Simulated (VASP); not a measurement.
# Zr (I4/mmm) in VASP: notebook, part 2 of 2

VASP 6.6.1.

## 3. Single point, PBEsol (strain +0.040 along x and y, -0.040 along z)

INCAR reads:

```
ALGO = Normal ; EDIFF = 1E-7
ENCUT = 520 ; GGA = PS
ISIF = 2 ; ISMEAR = 0
LASPH = T ; LCHARG = F
LREAL = F ; LWAVE = F
NBANDS = 12 ; NELM = 100
PREC = Accurate ; SIGMA = 0.15
```

KPOINTS reads:

```
k-points
0
Gamma
  18 18 18
```

POSCAR reads:

```
Zr
1.0
    0.0000000000      2.3452000000      2.1648000000
    2.3452000000      0.0000000000      2.1648000000
    2.3452000000      2.3452000000      0.0000000000
Zr
1
Direct
    0.0000000000      0.0000000000      0.0000000000
```

Potentials or basis: VASP PAW PBE potentials, release 64 (Zr_sv).

On the command line:

```
> cat potpaw_PBE.64/Zr_sv/POTCAR > POTCAR
> mpirun -np 1 vasp_std > vasp.out
```

OUTCAR:

```text
EDIFF = 1E-7
   ENCUT = 520
   GGA = PS
   ISIF = 2
   ISMEAR = 0
   LASPH = T
   LREAL = F
   NELM = 100
   PREC = Accurate

 ion  position               nearest neighbor table
   1  0.000  0.000  0.000-

  LATTYP: Found a body centered tetragonal cell.
 ALAT       =     3.3166136465
 C/A-ratio  =     1.3054279037

  Lattice vectors:

 A1 = (   0.0000000000,  -2.3452000000,  -2.1648000000)
 A2 = (   0.0000000000,   2.3452000000,  -2.1648000000)
 A3 = (   2.3452000000,   0.0000000000,   2.1648000000)

Analysis of symmetry for initial positions (statically):
=====================================================================
 Subroutine PRICEL returns:
 Original cell was already a primitive cell.

 Routine SETGRP: Setting up the symmetry group for a
 body centered tetragonal supercell.

 Subroutine GETGRP returns: Found 16 space group operations
 (whereof 16 operations were pure point group operations)
 out of a pool of 16 trial point group operations.

The static configuration has the point symmetry D_4h.

Analysis of symmetry for dynamics (positions and initial velocities):
=====================================================================
 Subroutine PRICEL returns:
 Original cell was already a primitive cell.

 Routine SETGRP: Setting up the symmetry group for a
 body centered tetragonal supercell.

 Subroutine GETGRP returns: Found 16 space group operations
 (whereof 16 operations were pure point group operations)
 out of a pool of 16 trial point group operations.

The dynamic configuration has the point symmetry D_4h.

 Subroutine INISYM returns: Found 16 space group operations
 (whereof 16 operations are pure point group operations),
 and found     1 'primitive' translations

----------------------------------------------------------------------------------------

                                     Primitive cell

  volume of cell :      23.8126

  direct lattice vectors                    reciprocal lattice vectors
     0.000000000  2.345200000  2.164800000    -0.213201433  0.213201433  0.230968219
     2.345200000  0.000000000  2.164800000     0.213201433 -0.213201433  0.230968219
     2.345200000  2.345200000  0.000000000     0.213201433  0.213201433 -0.230968219

  length of vectors
     3.191601805  3.191601805  3.316613646     0.379810505  0.379810505  0.379810505

  position of ions in fractional coordinates (direct lattice)
     0.000000000  0.000000000  0.000000000

  ion indices of the primitive-cell ions
   primitive index   ion index
                 1           1

----------------------------------------------------------------------------------------

 KPOINTS: k-points

Automatic generation of k-mesh.
 Grid dimensions read from file:
 generate k-points for:   18   18   18

 Generating k-lattice:

  Cartesian coordinates                     Fractional coordinates (reciprocal lattice)
    -0.011844524  0.011844524  0.012831568     0.055555556  0.000000000  0.000000000
     0.011844524 -0.011844524  0.012831568     0.000000000  0.055555556  0.000000000
     0.011844524  0.011844524 -0.012831568     0.000000000  0.000000000  0.055555556

  Length of vectors
     0.021100584  0.021100584  0.021100584

  Shift w.r.t. Gamma in fractional coordinates (k-lattice)
     0.000000000  0.000000000  0.000000000

 Subroutine IBZKPT returns following result:
 ===========================================

 Found    480 irreducible k-points:

 Following reciprocal coordinates:
            Coordinates               Weight
  0.000000  0.000000  0.000000      1.000000
  0.055556 -0.000000  0.000000      8.000000
  0.111111 -0.000000  0.000000      8.000000
  0.166667  0.000000  0.000000      8.000000
  0.222222  0.000000  0.000000      8.000000
  0.277778  0.000000  0.000000      8.000000
[... 16 lines left out ...]
 -0.277778  0.055556  0.000000      8.000000
 -0.222222  0.055556  0.000000      8.000000
 [... further k-points ...]
   k-points           NKPTS =    480   k-points in BZ     NKDIM =    480   number of bands    NBANDS=     12
   number of dos      NEDOS =    301   number of ions     NIONS =      1
   total plane-waves  NPLWV =  16128
   dimension x,y,z NGX =    24 NGY =   24 NGZ =   28
   dimension x,y,z NGXF=    48 NGYF=   48 NGZF=   56
   ions per type =               1
   NGX,Y,Z   is equivalent  to a cutoff of  12.50, 12.50, 14.04 a.u.
   NGXF,Y,Z  is equivalent  to a cutoff of  25.00, 25.00, 28.07 a.u.
 SYSTEM =  unknown system
   PREC   = accura    normal or accurate (medium, high low for compatibility)
   ISTART =      0    job   : 0-new  1-cont  2-samecut
   ICHARG =      2    charge: 1-file 2-atom 10-const
   ISPIN  =      1    spin polarized calculation?
   LNONCOLLINEAR =      F non collinear calculations
   LSORBIT =      F    spin-orbit coupling
   LASPH  =      T    aspherical Exc in radial PAW
   ENCUT  =  520.0 eV  38.22 Ry    6.18 a.u.   5.93  5.93  6.17*2*pi/ulx,y,z
   NELM   =    100;   NELMIN=  2; NELMDL= -5     # of ELM steps
   EDIFF  = 0.1E-06   stopping-criterion for ELM
   LREAL  =      F    real-space projection
   EDIFFG = 0.1E-05   stopping-criterion for IOM
   NSW    =      0    number of steps for IOM
   IBRION =     -1    ionic relax: 0-MD 1-quasi-New 2-CG
   NFREE  =      0    steps in history (QN), initial steepest desc. (CG)
   ISIF   =      2    stress and relaxation
   ISYM   =      2    0-nonsym 1-usesym 2-fastsym
   POTIM  = 0.5000    time-step for ionic-motion
   TEBEG  =    0.0;   TEEND  =   0.0 temperature during run
   PSTRESS=    0.0 pullay stress
   NELECT =      12.0000    total number of electrons
   NUPDOWN=      -1.0000    fix difference up-down
   EMIN   =  10.00;   EMAX   =-10.00  energy-range for DOS
   EFERMI =   0.00;   METHOD = LEGACY
   ISMEAR =     0;   SIGMA  =   0.15  broadening in eV -4-tet -1-fermi 0-gaus
   EFERMI_NEDOS =   21; number of points for ismear=-14 and -15
   IALGO  =     38    algorithm
   IMIX   =      4    mixing-type and parameters
     AMIX     =   0.40;   BMIX     =  1.00
     AMIX_MAG =   1.60;   BMIX_MAG =  1.00
  volume/ion in A,a.u.               =      23.81       160.70
  Fermi-wavevector in a.u.,A,eV,Ry     =   1.302765  2.461869 23.091760  1.697197
  Thomas-Fermi vector in A             =   2.433811
   LORBIT       =      0    0 simple, 1 ext, 2 COOP (PROOUT), +10 PAW based schemes
   GGA     = PS    functional components
   LHFCALC =     F    Hartree Fock is set to
   AEXX    =    0.0000 exact exchange contribution
   IVDW    =     0    specifies the selected vdW correction
   LEPSILON=     F    determine dielectric tensor
   LRPA    =     F    only Hartree local field effects (RPA)
 non-spin polarized calculation
 Gauss-broadening in eV      SIGMA  =   0.15
  energy-cutoff  :      520.00
  volume of cell :       23.81
 maximum number of plane-waves:       654
   NGX = 11   NGY = 11   NGZ = 13

 number of electron      12.0000000 magnetization

 Free energy of the ion-electron system (eV)
  ---------------------------------------------------
  ext. energy  EPLUGINS =         0.00000000
  ---------------------------------------------------
  free energy    TOTEN  =        -9.01894886 eV

  energy without entropy =       -8.99986187  energy(sigma->0) =       -9.00940537

 E-fermi :   8.4855     XC(G=0): -11.0993

 val. band max:        8.4852564692   @ k =  -0.2222   0.0000   0.0556
 cond. band min:       8.4892044275   @ k =  -0.2222   0.2778   0.1667
 fundamental gap:      0.0039479583
 Fermi energy:         8.4854606366

 k-point     1 :       0.0000    0.0000    0.0000
  band No.  band energies     occupation
      1     -40.1416      2.00000
      2     -17.7104      2.00000
      3     -17.7104      2.00000
      4     -17.7002      2.00000
      5       2.9852      2.00000
      6       9.2639      0.00000
      7       9.2639      0.00000
      8      10.0235      0.00000
      9      11.2511      0.00000
     10      12.2671      0.00000
     11      19.0659      0.00000
     12      22.3917      0.00000

 k-point     2 :       0.0556   -0.0000    0.0000
  band No.  band energies     occupation
      1     -40.1377      2.00000
      2     -17.7363      2.00000
      3     -17.7155      2.00000
      4     -17.7055      2.00000
      5       3.0830      2.00000
      6       9.2297      0.00000
      7       9.3075      0.00000
      8      10.0111      0.00000
      9      11.2215      0.00000
     10      12.2088      0.00000
     11      19.2753      0.00000
     12      22.2475      0.00000
[... 316 lines left out ...]
 k-point    24 :      -0.2222    0.0556    0.0000
  band No.  band energies     occupation
      1     -40.0801      2.00000
      2     -18.1319      2.00000
      3     -17.7799      2.00000
      4     -17.7716      2.00000
      5       4.5644      2.00000
      6       8.5231      0.72239
      7       9.5318      0.00000
      8      10.1023      0.00000
      9      11.2282      0.00000
     10      12.2949      0.00000
     11      19.8976      0.00000
     12      21.9227      0.00000

 [... further k-points ...]
[... 5 lines left out ...]
  --------------------------------------------------------------------------------------
  -------------------------------------------------------------------------------------
  Total       -0.9865149     -0.9865149     -0.6541581      0.0000000     -0.0000000      0.0000000
  in kB      -66.3753321    -66.3753321    -44.0134834      0.0000000     -0.0000000      0.0000000
  external PRESSURE =     -58.9213825 kB  Pullay stress =       0.0000000 kB

 VOLUME and BASIS-vectors are now :
 -----------------------------------------------------------------------------
  energy-cutoff  :      520.00
  volume of cell :       23.81
      direct lattice vectors                 reciprocal lattice vectors
     0.000000000  2.345200000  2.164800000    -0.213201433  0.213201433  0.230968219
     2.345200000  0.000000000  2.164800000     0.213201433 -0.213201433  0.230968219
     2.345200000  2.345200000  0.000000000     0.213201433  0.213201433 -0.230968219

 POSITION                                       TOTAL-FORCE (eV/Angst)
 -----------------------------------------------------------------------------------
      0.00000      0.00000      0.00000         0.000000      0.000000     -0.000000
 -----------------------------------------------------------------------------------
    total drift:                               -0.000000     -0.000000      0.000000

  FREE ENERGIE OF THE ION-ELECTRON SYSTEM (eV)
  ---------------------------------------------------
  free  energy   TOTEN  =        -9.0189488633 eV

  energy  without entropy=       -8.9998618728  energy(sigma->0) =       -9.00940537
```

OSZICAR:

```text
N       E                     dE             d eps       ncg     rms          rms(c)
DAV:   1     0.856558256360E+02    0.85656E+02   -0.68793E+03 11592   0.992E+02
DAV:   2    -0.645322965844E+01   -0.92109E+02   -0.89499E+02 13264   0.267E+02
DAV:   3    -0.936631467751E+01   -0.29131E+01   -0.28734E+01 17228   0.404E+01
DAV:   4    -0.943557842831E+01   -0.69264E-01   -0.69187E-01 13264   0.591E+00
DAV:   5    -0.943725164447E+01   -0.16732E-02   -0.16731E-02 17008   0.674E-01    0.102E+01
DAV:   6    -0.908659534663E+01    0.35066E+00   -0.44019E-01 12664   0.595E+00    0.397E+00
DAV:   7    -0.901727806717E+01    0.69317E-01   -0.22130E-01 14020   0.398E+00    0.721E-01
DAV:   8    -0.901895630151E+01   -0.16782E-02   -0.12456E-02 13748   0.127E+00    0.107E-01
DAV:   9    -0.901895534124E+01    0.96027E-06   -0.40395E-04 15480   0.184E-01    0.187E-02
DAV:  10    -0.901895059012E+01    0.47511E-05   -0.15307E-05 13780   0.410E-02    0.755E-03
DAV:  11    -0.901894889366E+01    0.16965E-05   -0.87399E-07 15360   0.932E-03    0.128E-03
DAV:  12    -0.901894886330E+01    0.30359E-07   -0.34084E-08  8512   0.145E-03
   1 F= -.90189489E+01 E0= -.90094054E+01  d E =-.190870E-01
```

Run time: 60 s. Hardware: 1 thread of Intel Xeon 6975P-C (Granite Rapids), shared host; peak memory 0.23 GiB.

What came out:

* Free energy: -9.0189 eV
* Pressure: -5.9 GPa
* Band gap on the k mesh: zero (bands 6 and 7 overlap by 1.48 eV)

Stress tensor (GPa, compression positive):
```
-6.64  0.00  0.00
 0.00 -6.64  0.00
 0.00  0.00 -4.40
```

Caveat: the cell differs from its parent crystal (strain +0.040 along x and y, -0.040 along z); the cell stands under tension; the PAW data sets were made with another functional, which shifts forces and pressure a little.
